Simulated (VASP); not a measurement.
Cs: electric field gradients with r2SCAN

Crystal: Cs.

```
CELL_PARAMETERS angstrom
-3.12847 3.12847 3.12847
3.12847 -3.12847 3.12847
3.12847 3.12847 -3.12847
ATOMIC_POSITIONS crystal
Cs 0.00000 0.00000 0.00000
```

* Program: VASP 6.6.1
* Task: electric field gradients
* Functional: r2SCAN
* Potentials or basis: VASP PAW PBE potentials, release 64 (Cs_sv)
* Cutoff: 440 eV
* k mesh: 9 × 9 × 9
* Occupations: fermi-dirac, width 0.03 eV
* Spin: no spin polarisation
* Dipole correction: no
* Further INCAR settings: ALGO = Normal; EDIFF = 1e-08; NBANDS = 10

| Property | Result |
| --- | --- |
| Pressure | 0.0 GPa |
| Band gap on the k mesh | zero (an odd number of electrons rules out a gap without spin polarisation) |
| Largest electric field gradient by atom | under 0.05 V/Å² on every atom |

Levels at points of the mesh, in eV from the Fermi level:
| k point | band 2 | band 3 | band 4 | band 5 | band 6 | band 7 | band 8 | band 9 |
| --- | --- | --- | --- | --- | --- | --- | --- | --- |
| (0.00, 0.00, 0.00) | -11.21 | -11.21 | -11.21 | -1.72 | 2.77 | 2.77 | 2.77 | 3.60 |

Run time: 3.3 min on 1 thread of Intel Xeon 8481C, with other jobs on the host, peak memory 0.26 GiB.

Caveat: the PAW data sets were made with another functional, which shifts forces and pressure a little; spin-orbit coupling is left out, which moves the levels of the heavy elements.
